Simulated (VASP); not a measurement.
Set up this calculation in VASP 6.6.1, as the native input.

- Task: single point
- Functional: LDA
- Potentials or basis: VASP PAW LDA potentials, release 64 (F)
- Cutoff: 600 eV
- k mesh: 6 × 6 × 6
- Occupations: methfessel-paxton, width 0.1 eV
- Spin: no spin polarisation
- Dipole correction: no
- Further INCAR settings: ALGO = Normal; EDIFF = 1e-06; NBANDS = 18

The structure of F lies in POSCAR:

```
F
1.0
    4.3092560000      0.0000000000      0.0000000000
    0.0000000000      4.3092560000      0.0000000000
    0.0000000000      0.0000000000      4.3092560000
F
3
Direct
    0.0000000000      0.5000000000      0.0000000000
    0.0000000000      0.0000000000      0.5000000000
    0.5000000000      0.0000000000      0.0000000000
```

The input as run:

INCAR

```
SYSTEM = F
  PREC = Accurate
  ENCUT = 600
  EDIFF = 1E-6
  ISMEAR = 1
  SIGMA = 0.1
  LREAL = .False.
  LASPH = .True.
  NELM = 120
  ALGO = Normal
  ISIF = 2
  LWAVE = .False.
  LCHARG = .True.
  GGA = CA
  LELF = .True.
  LVHAR = .True.
  NBANDS = 18
  GGA_COMPAT = .False.
```

KPOINTS

```
regular mesh
0
Gamma
  6 6 6
  0 0 0
```

Potentials or basis: VASP PAW LDA potentials, release 64 (F).

The run is started by

```console
$ cat potpaw_LDA.64/F/POTCAR > POTCAR
$ mpirun -np 1 vasp_std > vasp.out
```

It gave:

```
Pressure               : -5.0 GPa
Band gap on the k mesh : zero (an odd number of electrons rules out a gap without spin polarisation)
```

Caveat: the cell stands under tension; the nearest neighbours stand farther apart than a usual bond; an odd number of electrons without spin polarisation forces a metal; a magnetic or distorted state may lie lower.

Wall time 33 s on 1 thread of Intel Xeon 8259CL, with other jobs on the host, peak memory 0.17 GiB.
